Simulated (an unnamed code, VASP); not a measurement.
**SnSeO in VASP and in the unnamed code**

POSCAR

```
SnSeO
1.0
    3.5168885077      0.0000000000      0.0000000000
   -1.7584442539      3.0457147900      0.0000000000
    0.0000000000      0.0000000000     29.2993396888
Sn O Se
1 1 1
Direct
    0.0000000000      0.0000000000      0.3157927482
    0.3333333333      0.6666666667      0.3461962898
    0.6666666667      0.3333333333      0.2595334361
```

Contents of INCAR.step1:

```
  PREC = Accurate
  ENCUT = 520
  EDIFF = 1E-5
  ISMEAR = -1
  SIGMA = 0.02
  LREAL = False
  LASPH = True
  NELM = 80
  ALGO = Normal
  ISIF = 2
  LWAVE = True
  LCHARG = False
  LDIPOL = True
  IDIPOL = 3
  DIPOL = 0.5 0.5 0.307
  GGA = PE
  NBANDS = 20
  KPAR = 2
```

Contents of INCAR.step2:

```
  PREC = Accurate
  ENCUT = 520
  EDIFF = 1E-6
  ISMEAR = -1
  SIGMA = 0.02
  LREAL = False
  LASPH = True
  NELM = 80
  ALGO = Normal
  ISIF = 2
  LWAVE = False
  LCHARG = False
  LDIPOL = True
  IDIPOL = 3
  DIPOL = 0.5 0.5 0.307
  GGA = PE
  LHFCALC = True
  HFSCREEN = 0.2079
  PRECFOCK = Normal
  ISTART = 1
  NBANDS = 20
  KPAR = 2
```

The input KPOINTS:

```
regular mesh
0
Gamma
  6 6 1
```

Input for the unnamed code:

```yaml
crystal:
  lattice:
    - [3.5168885077, 0.0, 0.0]
    - [-1.7584442539, 3.04571479, 0.0]
    - [0.0, 0.0, 29.2993396888]
  atoms:
    - { symbol: Sn, position: [0.0, 0.0, 0.3157927482] }
    - { symbol: O, position: [0.3333333333, 0.6666666667, 0.3461962898] }
    - { symbol: Se, position: [0.6666666667, 0.3333333333, 0.2595334361] }
  periodic: [true, true, false]
kpoints:
  mp_grid: { grid: [6, 6, 1] }
  band_path:
    path: [[0.0, 0.0, 0.0], [0.5, 0.0, 0.0], [0.3333333333, 0.3333333333, 0.0]]
    npoints: 1
hamiltonian:
  xc: hse06
scf:
  occupations: { method: fermi_dirac, width: 0.02 }
  n_extra_bands: 4
output:
  forces: true
  stress: true
  eigenvalues: true
```

Alike in both runs: task single point; functional HSE06; k mesh 6 × 6 × 1; occupations fermi-dirac, width 0.02 eV; no spin polarisation.

```csv
,VASP,unnamed code
version,VASP 6.6.1,unnamed code
potentials or method,"VASP PAW PBE potentials, release 64 (Sn_d, O, Se)","plane waves, PAW"
plane-wave cutoff (eV),520,420
valence electrons in the cell,26,36
```

```csv
,VASP,unnamed code,unnamed code less VASP
rms of the force components (eV/Å),0.075,0.069,-0.0063
```

Atom by atom the forces differ by 0.024 eV/Å (rms over components). VASP's potentials hold 26 valence electrons a cell and the unnamed code's 36, so a difference there can come from the potentials and not from the codes. The unnamed code's warnings: stress exchange threshold loose, stress scf threshold loose.
